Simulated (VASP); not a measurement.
A run of VASP 6.6.1:

The input INCAR:

```
SYSTEM = Tl
PREC = Accurate
ENCUT = 400
EDIFF = 1E-6
ISMEAR = -1
SIGMA = 0.1
LREAL = .FALSE.
LASPH = .TRUE.
NELM = 120
ALGO = Normal
ISIF = 2
LWAVE = .FALSE.
LCHARG = .FALSE.
GGA = PE
NBANDS = 54
GGA_COMPAT = .FALSE.
```

File KPOINTS:

```
Automatic mesh
0
G
  2 3 3
  0 0 0
```

File POSCAR:

```
Tl
1.0
    9.6546690000      0.0031340000     -0.0475170000
    0.0015670000      4.8749340000     -0.0576520000
   -0.0237590000     -0.0576520000      4.9344230000
Tl
7
Direct
    0.5060298532      0.5232927127      0.5167615123
    0.2646673475      1.0011142955      0.5232703884
    0.7586122710      0.9976071458      0.4815701910
    0.2436774723      0.4934751868      0.0202707903
    0.7539604906      0.4987836312      0.0422395515
    0.0038737306      0.0095586209      0.9825988047
    0.5090147670      0.0040514395      0.9652527617
```

Potentials or basis: VASP PAW PBE potentials, release 64 (Tl_d).

The run is started by

```sh
$ cat potpaw_PBE.64/Tl_d/POTCAR > POTCAR
$ mpirun -np 1 vasp_std > vasp.out
```

Hardware: 1 thread of Intel Xeon 8481C, with other jobs on the host.

Estimate the wall time of this run.

It took 73 s on 1 thread of Intel Xeon 8481C, with other jobs on the host, peak memory 0.26 GiB. Counts: scf iterations 14, k points 10.
